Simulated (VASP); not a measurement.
Here is a VASP 6.6.1 calculation.

Contents of INCAR:

```
PREC = Accurate
ENCUT = 520
EDIFF = 1E-7
ISMEAR = -1
SIGMA = 0.1
LREAL = Auto
LASPH = T
NELM = 80
ALGO = Normal
ISIF = 2
LWAVE = F
LCHARG = F
GGA = PS
NBANDS = 42
```

Contents of KPOINTS:

```
regular mesh
0
Gamma
  3 2 1
```

Contents of POSCAR:

```
Al18H
1.0
    5.7275650000      0.0000000000      0.0000000000
    4.2956740000      7.4403250000      0.0000000000
    0.0000000000      0.0000000000     17.6765370000
Al H
18 1
Direct
    0.1666665958      0.1111111410      0.0565722234
    0.6666666831      0.1111111410      0.0565722234
    0.1666667458      0.4444444295      0.0565722234
    0.6666666585      0.4444444295      0.0565722234
    0.1666666204      0.7777778524      0.0565722234
    0.6666667077      0.7777778524      0.0565722234
   -0.1635528579      0.2167265543      0.1866773452
    0.3405932480      0.2137820593      0.1875065235
   -0.1590969170      0.5472330846      0.1848020345
    0.3357498144      0.5504600941      0.1877161234
   -0.1610648216      0.8825770380      0.1888268613
    0.3366236363      0.8830149221      0.1890212432
   -0.0060233723      0.0077031581      0.3192577257
    0.5053140320     -0.0072361086      0.3204206231
    0.0068247578      0.3266907024      0.3195584067
    0.5037751211      0.3259139890      0.3182218893
   -0.0060415200      0.6547587639      0.3172400793
    0.5243532558      0.6512087846      0.3167362476
    0.2065435717      0.7247270785      0.3655227831
```

Potentials or basis: VASP PAW PBE potentials, release 64 (Al, H).

Command:

```bash
$ cat potpaw_PBE.64/Al/POTCAR potpaw_PBE.64/H/POTCAR > POTCAR
$ mpirun -np 1 vasp_std > vasp.out
```

Question: What does it give for the largest force?

Answer: 0.251 eV/Å.

Question: Predict the band gap on the k mesh.

Answer: Zero (an odd number of electrons rules out a gap without spin polarisation).

Forces on the atoms (eV/Å):
```
Al   0.016 -0.026 -0.028
Al  -0.017 -0.007  0.002
Al   0.017 -0.041 -0.046
Al  -0.019 -0.024 -0.070
Al   0.023  0.008  0.127
Al  -0.026  0.005  0.031
Al  -0.001  0.003 -0.003
Al   0.001 -0.005  0.006
Al  -0.001 -0.007 -0.007
Al  -0.003 -0.003  0.001
Al   0.004 -0.005  0.004
Al  -0.001 -0.004  0.007
Al  -0.006 -0.020  0.010
Al   0.006 -0.018  0.000
Al  -0.002 -0.030  0.003
Al   0.000 -0.007  0.005
Al   0.004 -0.035  0.007
Al   0.000 -0.031  0.006
H    0.004  0.245 -0.054
```

Caveat: the k points lie up to 0.42 Å⁻¹ apart, too coarse for converged energies and pressures of a metal; there is no dipole correction, which matters where the two faces differ; the PAW data sets were made with another functional, which shifts forces and pressure a little.

The PBEsol single point behind this (19 atoms in its input) took 5 min of wall time on one MPI rank of Intel Xeon Platinum 8375C (Ice Lake). The host was shared, so the time is rough.
